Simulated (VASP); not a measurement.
# Na16H (a cell with a defect) in VASP: single point with PBE

Aim: the single point of Na16H (a cell with a defect) with PBE.

Program: VASP 6.6.1. These are calculated values, not measurements. Logs are shortened: lines on timing, memory, paths and dates and some standing lists are left out, and cuts for length are marked.

## (1) The cell of the first run

The cell holds a defect, 17 atoms: a = 8.460 Å, b = 8.460 Å, c = 8.460 Å, α = 90.00°, β = 90.00°, γ = 90.00°.

## (2) Single point, PBE

Contents of INCAR:

```
PREC = Accurate
ENCUT = 520
EDIFF = 1E-7
ISMEAR = -1
SIGMA = 0.05
LREAL = Auto
LASPH = T
NELM = 60
ALGO = Normal
ISIF = 2
LWAVE = F
LCHARG = F
GGA = PE
NBANDS = 70
```

Contents of KPOINTS:

```
Automatic mesh
0
Gamma
  2 2 2
```

Contents of POSCAR:

```
Na16H
1.0
    8.4600000000      0.0000000000      0.0000000000
    0.0000000000      8.4600000000      0.0000000000
    0.0000000000      0.0000000000      8.4600000000
Na H
16 1
Direct
   -0.1502364066     -0.1229787234      0.0153900709
    0.5258628842      0.0131914894     -0.0819148936
    0.0208156028      0.5209810875     -0.0013829787
    0.0373995272      0.0238770686      0.4854491726
    0.2491725768      0.2552482270      0.2310047281
    0.4715602837      0.5395626478     -0.0422104019
    0.4986170213     -0.0311938534      0.4707565012
    0.7847754137      0.2980969267      0.2263947991
    0.0692316785      0.5282978723      0.4998936170
    0.2819503546      0.7390070922      0.1854373522
    0.1351182033      0.2039716312      0.8402245863
    0.4779550827      0.5274704492      0.4582742317
    0.8618794326      0.7239598109      0.3218085106
    0.7206382979      0.3254373522      0.7417730496
    0.2179669031      0.8385460993      0.7812056738
    0.8336052009      0.7420803783      0.7023049645
   -0.0423049645     -0.0516075650      0.2232033097
```

Potentials or basis: VASP PAW PBE potentials, release 64 (Na_pv, H).

The run is started by

```bash
$ cat potpaw_PBE.64/Na_pv/POTCAR potpaw_PBE.64/H/POTCAR > POTCAR
$ mpirun -np 1 vasp_std > vasp.out
```

OUTCAR:

```text
PREC = Accurate
   ENCUT = 520
   EDIFF = 1E-7
   ISMEAR = -1
   LREAL = Auto
   LASPH = T
   NELM = 60
   ISIF = 2
   GGA = PE

 ion  position               nearest neighbor table
   1  0.850  0.877  0.015-
   2  0.526  0.013  0.918-
   3  0.021  0.521  0.999-
   4  0.037  0.024  0.485-
   5  0.249  0.255  0.231-
   6  0.472  0.540  0.958-
[... 9 lines left out ...]
  16  0.834  0.742  0.702-
  17  0.958  0.948  0.223-

  LATTYP: Found a simple cubic cell.
 ALAT       =     8.4600000000

  Lattice vectors:

 A1 = (   8.4600000000,   0.0000000000,   0.0000000000)
 A2 = (   0.0000000000,   8.4600000000,   0.0000000000)
 A3 = (   0.0000000000,   0.0000000000,   8.4600000000)

Analysis of symmetry for initial positions (statically):
=====================================================================
 Subroutine PRICEL returns:
 Original cell was already a primitive cell.

 Routine SETGRP: Setting up the symmetry group for a
 simple cubic supercell.

 Subroutine GETGRP returns: Found  1 space group operations
 (whereof  1 operations were pure point group operations)
 out of a pool of 48 trial point group operations.

The static configuration has the point symmetry C_1 .

Analysis of symmetry for dynamics (positions and initial velocities):
=====================================================================
 Subroutine PRICEL returns:
 Original cell was already a primitive cell.

 Routine SETGRP: Setting up the symmetry group for a
 simple cubic supercell.

 Subroutine GETGRP returns: Found  1 space group operations
 (whereof  1 operations were pure point group operations)
 out of a pool of 48 trial point group operations.

The dynamic configuration has the point symmetry C_1 .

 Subroutine INISYM returns: Found  1 space group operations
 (whereof  1 operations are pure point group operations),
 and found     1 'primitive' translations

----------------------------------------------------------------------------------------

                                     Primitive cell

  volume of cell :     605.4957

  direct lattice vectors                    reciprocal lattice vectors
     8.460000000  0.000000000  0.000000000     0.118203310  0.000000000  0.000000000
     0.000000000  8.460000000  0.000000000     0.000000000  0.118203310  0.000000000
     0.000000000  0.000000000  8.460000000     0.000000000  0.000000000  0.118203310

  length of vectors
     8.460000000  8.460000000  8.460000000     0.118203310  0.118203310  0.118203310

  position of ions in fractional coordinates (direct lattice)
     0.849763593  0.877021277  0.015390071
     0.525862884  0.013191489  0.918085106
     0.020815603  0.520981087  0.998617021
     0.037399527  0.023877069  0.485449173
     0.249172577  0.255248227  0.231004728
     0.471560284  0.539562648  0.957789598
[... 9 lines left out ...]
     0.833605201  0.742080378  0.702304965
     0.957695036  0.948392435  0.223203310

  ion indices of the primitive-cell ions
   primitive index   ion index
                 1           1
                 2           2
                 3           3
                 4           4
                 5           5
                 6           6
[... 9 lines left out ...]
                16          16
                17          17

----------------------------------------------------------------------------------------

 KPOINTS: Automatic mesh

Automatic generation of k-mesh.
 Grid dimensions read from file:
 generate k-points for:    2    2    2

 Generating k-lattice:

  Cartesian coordinates                     Fractional coordinates (reciprocal lattice)
     0.059101655  0.000000000  0.000000000     0.500000000  0.000000000  0.000000000
     0.000000000  0.059101655  0.000000000     0.000000000  0.500000000  0.000000000
     0.000000000  0.000000000  0.059101655     0.000000000  0.000000000  0.500000000

  Length of vectors
     0.059101655  0.059101655  0.059101655

  Shift w.r.t. Gamma in fractional coordinates (k-lattice)
     0.000000000  0.000000000  0.000000000

 Subroutine IBZKPT returns following result:
 ===========================================

 Found      8 irreducible k-points:

 Following reciprocal coordinates:
            Coordinates               Weight
  0.000000  0.000000  0.000000      1.000000
  0.500000  0.000000  0.000000      1.000000
  0.000000  0.500000  0.000000      1.000000
  0.000000  0.000000  0.500000      1.000000
  0.500000  0.500000  0.000000      1.000000
  0.000000  0.500000  0.500000      1.000000
  0.500000  0.000000  0.500000      1.000000
  0.500000  0.500000  0.500000      1.000000
   k-points           NKPTS =      8   k-points in BZ     NKDIM =      8   number of bands    NBANDS=     70
   number of dos      NEDOS =    301   number of ions     NIONS =     17
   total plane-waves  NPLWV = 262144
   dimension x,y,z NGX =    64 NGY =   64 NGZ =   64
   dimension x,y,z NGXF=   128 NGYF=  128 NGZF=  128
   ions per type =              16   1
   NGX,Y,Z   is equivalent  to a cutoff of  12.58, 12.58, 12.58 a.u.
   NGXF,Y,Z  is equivalent  to a cutoff of  25.15, 25.15, 25.15 a.u.
 SYSTEM =  unknown system
   PREC   = accura    normal or accurate (medium, high low for compatibility)
   ISTART =      0    job   : 0-new  1-cont  2-samecut
   ICHARG =      2    charge: 1-file 2-atom 10-const
   ISPIN  =      1    spin polarized calculation?
   LNONCOLLINEAR =      F non collinear calculations
   LSORBIT =      F    spin-orbit coupling
   LASPH  =      T    aspherical Exc in radial PAW
   ENCUT  =  520.0 eV  38.22 Ry    6.18 a.u.  15.73 15.73 15.73*2*pi/ulx,y,z
   NELM   =     60;   NELMIN=  2; NELMDL= -5     # of ELM steps
   EDIFF  = 0.1E-06   stopping-criterion for ELM
   LREAL  =      T    real-space projection
   EDIFFG = 0.1E-05   stopping-criterion for IOM
   NSW    =      0    number of steps for IOM
   IBRION =     -1    ionic relax: 0-MD 1-quasi-New 2-CG
   NFREE  =      0    steps in history (QN), initial steepest desc. (CG)
   ISIF   =      2    stress and relaxation
   ISYM   =      2    0-nonsym 1-usesym 2-fastsym
   POTIM  = 0.5000    time-step for ionic-motion
   TEBEG  =    0.0;   TEEND  =   0.0 temperature during run
   PSTRESS=    0.0 pullay stress
   NELECT =     113.0000    total number of electrons
   NUPDOWN=      -1.0000    fix difference up-down
   EMIN   =  10.00;   EMAX   =-10.00  energy-range for DOS
   EFERMI =   0.00;   METHOD = LEGACY
   ISMEAR =    -1;   SIGMA  =   0.05  broadening in eV -4-tet -1-fermi 0-gaus
   EFERMI_NEDOS =   21; number of points for ismear=-14 and -15
   IALGO  =     38    algorithm
   IMIX   =      4    mixing-type and parameters
     AMIX     =   0.40;   BMIX     =  1.00
     AMIX_MAG =   1.60;   BMIX_MAG =  1.00
  volume/ion in A,a.u.               =      35.62       240.36
  Fermi-wavevector in a.u.,A,eV,Ry     =   0.935543  1.767921 11.908383  0.875241
  Thomas-Fermi vector in A             =   2.062462
   LORBIT       =      0    0 simple, 1 ext, 2 COOP (PROOUT), +10 PAW based schemes
   GGA     = PE    functional components
   LHFCALC =     F    Hartree Fock is set to
   AEXX    =    0.0000 exact exchange contribution
   IVDW    =     0    specifies the selected vdW correction
   LEPSILON=     F    determine dielectric tensor
   LRPA    =     F    only Hartree local field effects (RPA)
 non-spin polarized calculation
  energy-cutoff  :      520.00
  volume of cell :      605.50
 maximum number of plane-waves:     16384
 NGX is ok and might be reduce to    64

 number of electron     113.0000010 magnetization

 Free energy of the ion-electron system (eV)
  ---------------------------------------------------
  ext. energy  EPLUGINS =         0.00000000
  ---------------------------------------------------
  free energy    TOTEN  =       -22.25441202 eV

  energy without entropy =      -22.15163328  energy(sigma->0) =      -22.20302265

 E-fermi :   0.1570     XC(G=0):  -6.4384

 val. band max:        0.1557074972   @ k =   0.5000   0.0000   0.5000
 cond. band min:       0.1696077581   @ k =   0.0000   0.0000   0.0000
 fundamental gap:      0.0139002608
 Fermi energy:         0.1569783662

 k-point     1 :       0.0000    0.0000    0.0000
  band No.  band energies     occupation
      1     -24.9023      2.00000
      2     -24.8722      2.00000
      3     -24.8653      2.00000
      4     -24.8612      2.00000
      5     -24.8585      2.00000
      6     -24.8569      2.00000
[... 60 lines left out ...]
     67       1.5492      0.00000
     68       2.4647      0.00000

 k-point     2 :       0.5000    0.0000    0.0000
  band No.  band energies     occupation
      1     -24.9023      2.00000
      2     -24.8722      2.00000
      3     -24.8653      2.00000
      4     -24.8611      2.00000
      5     -24.8585      2.00000
      6     -24.8569      2.00000
[... 60 lines left out ...]
     67       2.0036      0.00000
     68       2.1424      0.00000

 k-point     3 :       0.0000    0.5000    0.0000
  band No.  band energies     occupation
      1     -24.9023      2.00000
      2     -24.8721      2.00000
      3     -24.8652      2.00000
      4     -24.8611      2.00000
      5     -24.8585      2.00000
      6     -24.8566      2.00000
[... 60 lines left out ...]
     67       2.0339      0.00000
     68       2.1126      0.00000

 k-point     4 :       0.0000    0.0000    0.5000
  band No.  band energies     occupation
      1     -24.9023      2.00000
      2     -24.8720      2.00000
      3     -24.8650      2.00000
      4     -24.8612      2.00000
      5     -24.8590      2.00000
      6     -24.8569      2.00000
[... 60 lines left out ...]
     67       1.9142      0.00000
     68       2.0454      0.00000

 k-point     5 :       0.5000    0.5000    0.0000
  band No.  band energies     occupation
      1     -24.9023      2.00000
      2     -24.8721      2.00000
      3     -24.8652      2.00000
      4     -24.8611      2.00000
      5     -24.8585      2.00000
      6     -24.8566      2.00000
[... 60 lines left out ...]
     67       2.4832      0.00000
     68       2.6538      0.00000

 k-point     6 :       0.0000    0.5000    0.5000
  band No.  band energies     occupation
      1     -24.9023      2.00000
      2     -24.8719      2.00000
      3     -24.8649      2.00000
      4     -24.8612      2.00000
      5     -24.8589      2.00000
      6     -24.8567      2.00000
[... 60 lines left out ...]
     67       2.5274      0.00000
     68       2.5966      0.00000

 k-point     7 :       0.5000    0.0000    0.5000
  band No.  band energies     occupation
      1     -24.9023      2.00000
      2     -24.8720      2.00000
      3     -24.8649      2.00000
      4     -24.8611      2.00000
      5     -24.8590      2.00000
      6     -24.8569      2.00000
[... 60 lines left out ...]
     67       2.4916      0.00000
     68       2.6018      0.00000

 k-point     8 :       0.5000    0.5000    0.5000
  band No.  band energies     occupation
      1     -24.9023      2.00000
      2     -24.8719      2.00000
      3     -24.8649      2.00000
      4     -24.8611      2.00000
      5     -24.8589      2.00000
      6     -24.8567      2.00000
[... 60 lines left out ...]
     67       2.6192      0.00000
     68       2.6737      0.00000
 [bands above 68 left out]

------------------------ aborting loop because EDIFF is reached ----------------------------------------

  FORCE on cell =-STRESS in cart. coord.  units (eV):
  Direction    XX          YY          ZZ          XY          YZ          ZX
  --------------------------------------------------------------------------------------
  -------------------------------------------------------------------------------------
  Total        1.8537565      1.6382281      3.4546489     -1.3182286      0.2646262      0.6611657
  in kB        4.9051486      4.3348478      9.1412043     -3.4881105      0.7002164      1.7494833
  external PRESSURE =       6.1270669 kB  Pullay stress =       0.0000000 kB

 VOLUME and BASIS-vectors are now :
 -----------------------------------------------------------------------------
  energy-cutoff  :      520.00
  volume of cell :      605.50
      direct lattice vectors                 reciprocal lattice vectors
     8.460000000  0.000000000  0.000000000     0.118203310  0.000000000  0.000000000
     0.000000000  8.460000000  0.000000000     0.000000000  0.118203310  0.000000000
     0.000000000  0.000000000  8.460000000     0.000000000  0.000000000  0.118203310

 POSITION                                       TOTAL-FORCE (eV/Angst)
 -----------------------------------------------------------------------------------
      7.18900      7.41960      0.13020         0.153634      0.364074     -0.030674
      4.44880      0.11160      7.76700        -0.139956      0.123014      0.109338
      0.17610      4.40750      8.44830        -0.044018      0.015800     -0.083754
      0.31640      0.20200      4.10690        -0.124060      0.078700     -0.205217
      2.10800      2.15940      1.95430         0.085005     -0.064155     -0.068189
      3.98940      4.56470      8.10290         0.194173     -0.090948     -0.133654
[... 9 lines left out ...]
      7.05230      6.27800      5.94150        -0.400685     -0.057980     -0.099105
      8.10210      8.02340      1.88830         0.155874      0.134806      0.367509
 -----------------------------------------------------------------------------------
    total drift:                               -0.001555      0.000152     -0.000526

  FREE ENERGIE OF THE ION-ELECTRON SYSTEM (eV)
  ---------------------------------------------------
  free  energy   TOTEN  =       -22.2544120192 eV

  energy  without entropy=      -22.1516332759  energy(sigma->0) =      -22.20302265
```

Wall time 7.7 min (1 thread of Intel Xeon (Emerald Rapids), shared host); peak memory 0.64 GiB.

What came out:

```yaml
Free_energy: -22.2544 eV
Pressure: 0.6 GPa
Largest_force: 0.613 eV/Å
Band_gap_on_the_k_mesh: zero (an odd number of electrons rules out a gap without spin polarisation)
```

Forces in eV/Å, atoms in the order of the input:
```
Na   0.154  0.364 -0.031
Na  -0.140  0.123  0.109
Na  -0.044  0.016 -0.084
Na  -0.124  0.079 -0.205
Na   0.085 -0.064 -0.068
Na   0.194 -0.091 -0.134
Na   0.082  0.076  0.020
Na  -0.053 -0.140  0.017
Na   0.326 -0.447  0.264
Na  -0.220  0.427  0.216
Na   0.025  0.053 -0.127
Na   0.134  0.012  0.147
Na  -0.416  0.042 -0.147
Na   0.219 -0.136 -0.138
Na   0.023 -0.391 -0.108
Na  -0.401 -0.058 -0.099
H    0.156  0.135  0.368
```

Stress tensor (GPa, compression positive):
```
 0.49 -0.35  0.17
-0.35  0.43  0.07
 0.17  0.07  0.91
```

Levels at points of the mesh, in eV from the Fermi level:
```
           k point  band 52  band 53  band 54  band 55  band 56  band 57  band 58  band 59  band 60  band 61
(0.00, 0.00, 0.00)    -1.07    -1.00    -0.95    -0.91     0.01     0.84     0.87     0.87     0.92     0.96
(0.50, 0.00, 0.00)    -0.73    -0.61    -0.54    -0.50    -0.37    -0.28    -0.18     0.50     1.28     1.41
(0.00, 0.50, 0.00)    -0.69    -0.63    -0.53    -0.45    -0.34    -0.31    -0.25     0.56     1.26     1.40
(0.00, 0.00, 0.50)    -0.60    -0.55    -0.50    -0.45    -0.44    -0.36    -0.28     0.52     1.35     1.39
(0.50, 0.50, 0.00)    -1.87    -1.28    -0.22    -0.05    -0.01     0.10     0.16     0.20     0.31     1.17
(0.00, 0.50, 0.50)    -1.91    -1.06    -0.09    -0.08    -0.02     0.01     0.12     0.20     0.28     1.04
(0.50, 0.00, 0.50)    -1.89    -1.29    -0.08    -0.04     0.00     0.07     0.14     0.17     0.28     1.04
(0.50, 0.50, 0.50)    -1.55    -1.47    -1.43    -1.33    -1.22     0.20     1.99     2.04     2.10     2.16
```

Caveat: the k points lie up to 0.37 Å⁻¹ apart, too coarse for converged energies and pressures of a metal; the atoms stand as in a frame of molecular dynamics.
